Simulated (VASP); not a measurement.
Input of a VASP 6.6.1 run:

The input INCAR:

```
PREC = Accurate ; ENCUT = 500
EDIFF = 1E-6 ; ISMEAR = 0
SIGMA = 0.2 ; LREAL = F
LASPH = T ; NELM = 120
ALGO = Normal ; ISIF = 2
LWAVE = F ; LCHARG = F
GGA = PE ; NBANDS = 31
GGA_COMPAT = F
```

Contents of KPOINTS:

```
Automatic mesh
0
Gamma
  5 3 2
```

Contents of POSCAR:

```
GeSe5
1.0
    3.6059484021     -0.0071304383     -0.0442310343
   -1.8028310013      5.4685574071      0.1618015374
   -0.1146777787     -1.8386189550      8.1450582149
Ge Se
1 5
Direct
    0.5693256117      0.1271847327      0.6797689461
    0.0297681498      0.0515357151     -0.0602802926
    0.2622425700      0.4864494677      0.0035689791
    0.7431854951      0.5216627995      0.3912309750
    0.9607694870      0.9523052553      0.4344924796
    0.2680387165      0.5275280796      0.7178849527
```

Potentials or basis: VASP PAW PBE potentials, release 64 (Ge_d, Se).

Run with:

```console
$ cat potpaw_PBE.64/Ge_d/POTCAR potpaw_PBE.64/Se/POTCAR > POTCAR
$ mpirun -np 1 vasp_std > vasp.out
```

(1) What does it give for the largest force?

(2) Estimate the pressure.

Results:

(1) 0.082 eV/Å.

(2) -0.2 GPa.

Caveat: the k points lie up to 0.39 Å⁻¹ apart, too coarse for converged energies and pressures of a metal.

The PBE single point behind this (6 atoms in its input) took 69 s (wall time) on one MPI rank of Intel Xeon 8481C. The host was shared, so the time is rough.
